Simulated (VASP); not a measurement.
# HfCl6 in VASP: further runs

Runs on HfCl6. Level: PBE. Tasks: single point.

Everything below comes from runs of VASP 6.6.1. Logs are shortened: lines on timing, memory, paths and dates and some standing lists are left out, and cuts for length are marked.

## 1. The cell of the first run

It takes space group I4/mmm (No. 139, tetragonal). Conventional cell: a = 8.560 Å, b = 8.560 Å, c = 8.499 Å, α = 90.00°, β = 90.00°, γ = 90.00°. Hf (site symmetry 4/mmm) has 6 Cl at 2.44 Å within 3.2 Å. Cl (site symmetry 4mm) has 1 Hf at 2.44 Å within 3.2 Å. Cl (site symmetry m2m) has 1 Hf at 2.44 Å within 3.2 Å.

The cell was generated, and may not be a known phase.

## 2. Single point, PBE

File INCAR:

```
ALGO = Normal
EDIFF = 1E-6
ENCUT = 500
GGA = PE
GGA_COMPAT = False
ISIF = 2
ISMEAR = 0
LASPH = True
LCHARG = False
LREAL = False
LWAVE = False
NBANDS = 35
NELM = 120
PREC = Accurate
SIGMA = 0.2
```

File KPOINTS:

```
k-points
0
Gamma
  3 3 3
```

File POSCAR:

```
HfCl6
1.0
   -4.2799081496      4.2799081496      4.2496952695
    4.2799081496     -4.2799081496      4.2496952695
    4.2799081496      4.2799081496     -4.2496952695
Hf Cl
1 6
Direct
    0.0000000000      0.0000000000      0.0000000000
    0.7129735916      0.7129735916      0.0000000000
    0.2870264084      0.2870264084      0.0000000000
    0.7150652745      0.0000000000      0.7150652745
    0.2849347255      0.0000000000      0.2849347255
    0.0000000000      0.7150652745      0.7150652745
    0.0000000000      0.2849347255      0.2849347255
```

Potentials or basis: VASP PAW PBE potentials, release 64 (Hf_pv, Cl).

Started as:

```bash
> cat potpaw_PBE.64/Hf_pv/POTCAR potpaw_PBE.64/Cl/POTCAR > POTCAR
> mpirun -np 1 vasp_std > vasp.out
```

OUTCAR:

```text
EDIFF = 1E-6
   ENCUT = 500
   GGA = PE
   ISIF = 2
   ISMEAR = 0
   LASPH = True
   LREAL = False
   NELM = 120
   PREC = Accurate

 ion  position               nearest neighbor table
   1  0.000  0.000  0.000-   4 2.44   5 2.44   6 2.44   7 2.44   2 2.44   3 2.44
   2  0.713  0.713  0.000-   1 2.44
   3  0.287  0.287  0.000-   1 2.44
   4  0.715  0.000  0.715-   1 2.44
   5  0.285  0.000  0.285-   1 2.44
   6  0.000  0.715  0.715-   1 2.44
   7  0.000  0.285  0.285-   1 2.44

  LATTYP: Found a body centered tetragonal cell.
 ALAT       =     8.5598162992
 C/A-ratio  =     0.9929407644

  Lattice vectors:

 A1 = (  -4.2799081496,   4.2799081496,   4.2496952695)
 A2 = (   4.2799081496,  -4.2799081496,   4.2496952695)
 A3 = (   4.2799081496,   4.2799081496,  -4.2496952695)

Analysis of symmetry for initial positions (statically):
=====================================================================
 Subroutine PRICEL returns:
 Original cell was already a primitive cell.

 Routine SETGRP: Setting up the symmetry group for a
 body centered tetragonal supercell.

 Subroutine GETGRP returns: Found 16 space group operations
 (whereof 16 operations were pure point group operations)
 out of a pool of 16 trial point group operations.

The static configuration has the point symmetry D_4h.

Analysis of symmetry for dynamics (positions and initial velocities):
=====================================================================
 Subroutine PRICEL returns:
 Original cell was already a primitive cell.

 Routine SETGRP: Setting up the symmetry group for a
 body centered tetragonal supercell.

 Subroutine GETGRP returns: Found 16 space group operations
 (whereof 16 operations were pure point group operations)
 out of a pool of 16 trial point group operations.

The dynamic configuration has the point symmetry D_4h.

 Subroutine INISYM returns: Found 16 space group operations
 (whereof 16 operations are pure point group operations),
 and found     1 'primitive' translations

----------------------------------------------------------------------------------------

                                     Primitive cell

  volume of cell :     311.3771

  direct lattice vectors                    reciprocal lattice vectors
    -4.279908150  4.279908150  4.249695270     0.000000000  0.116824937  0.117655495
     4.279908150 -4.279908150  4.249695270     0.116824937  0.000000000  0.117655495
     4.279908150  4.279908150 -4.249695270     0.116824937  0.116824937  0.000000000

  length of vectors
     7.395616095  7.395616095  7.395616095     0.165803744  0.165803744  0.165215410

  position of ions in fractional coordinates (direct lattice)
     0.000000000  0.000000000  0.000000000
     0.712973592  0.712973592  0.000000000
     0.287026408  0.287026408  0.000000000
     0.715065274  0.000000000  0.715065274
     0.284934726  0.000000000  0.284934726
     0.000000000  0.715065274  0.715065274
     0.000000000  0.284934726  0.284934726

  ion indices of the primitive-cell ions
   primitive index   ion index
                 1           1
                 2           2
                 3           3
                 4           4
                 5           5
                 6           6
                 7           7

----------------------------------------------------------------------------------------

 KPOINTS: k-points

Automatic generation of k-mesh.
 Grid dimensions read from file:
 generate k-points for:    3    3    3

 Generating k-lattice:

  Cartesian coordinates                     Fractional coordinates (reciprocal lattice)
     0.000000000  0.038941646  0.039218498     0.333333333 -0.000000000  0.000000000
     0.038941646  0.000000000  0.039218498    -0.000000000  0.333333333  0.000000000
     0.038941646  0.038941646  0.000000000     0.000000000  0.000000000  0.333333333

  Length of vectors
     0.055267915  0.055267915  0.055071803

  Shift w.r.t. Gamma in fractional coordinates (k-lattice)
     0.000000000  0.000000000  0.000000000

 Subroutine IBZKPT returns following result:
 ===========================================

 Found      6 irreducible k-points:

 Following reciprocal coordinates:
            Coordinates               Weight
  0.000000  0.000000  0.000000      1.000000
  0.333333  0.000000 -0.000000      8.000000
  0.333333  0.333333 -0.000000      8.000000
 -0.333333  0.333333  0.000000      4.000000
 -0.333333  0.333333  0.333333      4.000000
 -0.333333 -0.333333  0.333333      2.000000
   k-points           NKPTS =      6   k-points in BZ     NKDIM =      6   number of bands    NBANDS=     35
   number of dos      NEDOS =    301   number of ions     NIONS =      7
   total plane-waves  NPLWV = 157464
   dimension x,y,z NGX =    54 NGY =   54 NGZ =   54
   dimension x,y,z NGXF=   108 NGYF=  108 NGZF=  108
   ions per type =               1   6
   NGX,Y,Z   is equivalent  to a cutoff of  12.14, 12.14, 12.14 a.u.
   NGXF,Y,Z  is equivalent  to a cutoff of  24.28, 24.28, 24.28 a.u.
 SYSTEM =  unknown system
   PREC   = accura    normal or accurate (medium, high low for compatibility)
   ISTART =      0    job   : 0-new  1-cont  2-samecut
   ICHARG =      2    charge: 1-file 2-atom 10-const
   ISPIN  =      1    spin polarized calculation?
   LNONCOLLINEAR =      F non collinear calculations
   LSORBIT =      F    spin-orbit coupling
   LASPH  =      T    aspherical Exc in radial PAW
   ENCUT  =  500.0 eV  36.75 Ry    6.06 a.u.  13.48 13.48 13.48*2*pi/ulx,y,z
   NELM   =    120;   NELMIN=  2; NELMDL= -5     # of ELM steps
   EDIFF  = 0.1E-05   stopping-criterion for ELM
   LREAL  =      F    real-space projection
   EDIFFG = 0.1E-04   stopping-criterion for IOM
   NSW    =      0    number of steps for IOM
   IBRION =     -1    ionic relax: 0-MD 1-quasi-New 2-CG
   NFREE  =      0    steps in history (QN), initial steepest desc. (CG)
   ISIF   =      2    stress and relaxation
   ISYM   =      2    0-nonsym 1-usesym 2-fastsym
   POTIM  = 0.5000    time-step for ionic-motion
   TEBEG  =    0.0;   TEEND  =   0.0 temperature during run
   PSTRESS=    0.0 pullay stress
   NELECT =      52.0000    total number of electrons
   NUPDOWN=      -1.0000    fix difference up-down
   EMIN   =  10.00;   EMAX   =-10.00  energy-range for DOS
   EFERMI =   0.00;   METHOD = LEGACY
   ISMEAR =     0;   SIGMA  =   0.20  broadening in eV -4-tet -1-fermi 0-gaus
   EFERMI_NEDOS =   21; number of points for ismear=-14 and -15
   IALGO  =     38    algorithm
   IMIX   =      4    mixing-type and parameters
     AMIX     =   0.40;   BMIX     =  1.00
     AMIX_MAG =   1.60;   BMIX_MAG =  1.00
  volume/ion in A,a.u.               =      44.48       300.18
  Fermi-wavevector in a.u.,A,eV,Ry     =   0.901530  1.703645 11.058232  0.812757
  Thomas-Fermi vector in A             =   2.024623
   LORBIT       =      0    0 simple, 1 ext, 2 COOP (PROOUT), +10 PAW based schemes
   GGA     = PE    functional components
   LHFCALC =     F    Hartree Fock is set to
   AEXX    =    0.0000 exact exchange contribution
   IVDW    =     0    specifies the selected vdW correction
   LEPSILON=     F    determine dielectric tensor
   LRPA    =     F    only Hartree local field effects (RPA)
 non-spin polarized calculation
 Gauss-broadening in eV      SIGMA  =   0.20
  energy-cutoff  :      500.00
  volume of cell :      311.38
 maximum number of plane-waves:      7932
 NGX is ok and might be reduce to    54
   NGX = 27   NGY = 27   NGZ = 27

 number of electron      52.0000011 magnetization

 Free energy of the ion-electron system (eV)
  ---------------------------------------------------
  ext. energy  EPLUGINS =         0.00000000
  ---------------------------------------------------
  free energy    TOTEN  =       -28.27174915 eV

  energy without entropy =      -27.95479865  energy(sigma->0) =      -28.11327390

 E-fermi :  -3.6498     XC(G=0):  -6.0936

 val. band max:       -3.6513131229   @ k =   0.0000   0.0000   0.0000
 cond. band min:      -3.6497085914   @ k =   0.0000   0.0000   0.0000
 fundamental gap:      0.0016045315
 Fermi energy:        -3.6497519646

 k-point     1 :       0.0000    0.0000    0.0000
  band No.  band energies     occupation
      1     -33.1130      2.00000
      2     -33.1128      2.00000
      3     -33.1128      2.00000
      4     -16.9828      2.00000
      5     -16.5328      2.00000
      6     -16.5283      2.00000
[... 27 lines left out ...]
     34       5.6062      0.00000
     35       6.2788      0.00000

 k-point     2 :       0.3333    0.0000   -0.0000
  band No.  band energies     occupation
      1     -33.1130      2.00000
      2     -33.1128      2.00000
      3     -33.1128      2.00000
      4     -16.9497      2.00000
      5     -16.5187      2.00000
      6     -16.4945      2.00000
[... 27 lines left out ...]
     34       5.2492      0.00000
     35       5.5396      0.00000

 k-point     3 :       0.3333    0.3333   -0.0000
  band No.  band energies     occupation
      1     -33.1130      2.00000
      2     -33.1128      2.00000
      3     -33.1128      2.00000
      4     -16.9321      2.00000
      5     -16.4992      2.00000
      6     -16.4977      2.00000
[... 27 lines left out ...]
     34       4.9204      0.00000
     35       4.9242      0.00000

 k-point     4 :      -0.3333    0.3333    0.0000
  band No.  band energies     occupation
      1     -33.1130      2.00000
      2     -33.1128      2.00000
      3     -33.1128      2.00000
      4     -16.9519      2.00000
      5     -16.5224      2.00000
      6     -16.4935      2.00000
[... 27 lines left out ...]
     34       5.2335      0.00000
     35       5.5584      0.00000

 k-point     5 :      -0.3333    0.3333    0.3333
  band No.  band energies     occupation
      1     -33.1130      2.00000
      2     -33.1128      2.00000
      3     -33.1128      2.00000
      4     -16.9559      2.00000
      5     -16.5393      2.00000
      6     -16.5123      2.00000
[... 27 lines left out ...]
     34       5.3317      0.00000
     35       5.5688      0.00000

 k-point     6 :      -0.3333   -0.3333    0.3333
  band No.  band energies     occupation
      1     -33.1130      2.00000
      2     -33.1128      2.00000
      3     -33.1128      2.00000
      4     -16.9538      2.00000
      5     -16.5361      2.00000
      6     -16.5129      2.00000
[... 27 lines left out ...]
     34       5.3442      0.00000
     35       5.5664      0.00000

------------------------ aborting loop because EDIFF is reached ----------------------------------------

  FORCE on cell =-STRESS in cart. coord.  units (eV):
  Direction    XX          YY          ZZ          XY          YZ          ZX
  --------------------------------------------------------------------------------------
  -------------------------------------------------------------------------------------
  Total       -0.1406342     -0.1406342     -0.1282833      0.0000000      0.0000000      0.0000000
  in kB       -0.7236272     -0.7236272     -0.6600761      0.0000000      0.0000000      0.0000000
  external PRESSURE =      -0.7024435 kB  Pullay stress =       0.0000000 kB

 VOLUME and BASIS-vectors are now :
 -----------------------------------------------------------------------------
  energy-cutoff  :      500.00
  volume of cell :      311.38
      direct lattice vectors                 reciprocal lattice vectors
    -4.279908150  4.279908150  4.249695270     0.000000000  0.116824937  0.117655495
     4.279908150 -4.279908150  4.249695270     0.116824937  0.000000000  0.117655495
     4.279908150  4.279908150 -4.249695270     0.116824937  0.116824937  0.000000000

 POSITION                                       TOTAL-FORCE (eV/Angst)
 -----------------------------------------------------------------------------------
      0.00000      0.00000      0.00000        -0.000000      0.000000     -0.000000
      0.00000      0.00000      6.05984        -0.000000      0.000000      0.050577
      0.00000      0.00000      2.43955        -0.000000      0.000000     -0.050577
      0.00000      6.12083      0.00000        -0.000000      0.039412     -0.000000
      0.00000      2.43899      0.00000        -0.000000     -0.039412     -0.000000
      6.12083      0.00000      0.00000         0.039412      0.000000     -0.000000
      2.43899      0.00000      0.00000        -0.039412      0.000000     -0.000000
 -----------------------------------------------------------------------------------
    total drift:                               -0.000000     -0.000000      0.000000

  FREE ENERGIE OF THE ION-ELECTRON SYSTEM (eV)
  ---------------------------------------------------
  free  energy   TOTEN  =       -28.2717491455 eV

  energy  without entropy=      -27.9547986536  energy(sigma->0) =      -28.11327390
```

Run time: 2 min. Hardware: 1 thread of Intel Xeon (Emerald Rapids), shared host; peak memory 0.42 GiB.

What came out:

* Free energy: -28.2717 eV
* Pressure: -0.1 GPa
* Largest force: 0.051 eV/Å
* Band gap on the k mesh: zero (bands 26 and 27 overlap by 0.09 eV)

Forces on the atoms (eV/Å):
```
Hf   0.000  0.000  0.000
Cl   0.000  0.000  0.051
Cl   0.000  0.000 -0.051
Cl   0.000  0.039  0.000
Cl   0.000 -0.039  0.000
Cl   0.039  0.000  0.000
Cl  -0.039  0.000  0.000
```

Caveat: spin-orbit coupling is left out, which moves the levels of the heavy elements.

(Continued in part 2 of 2.)

The gap in the log of VASP goes by the Fermi energy; the results here count the filled bands.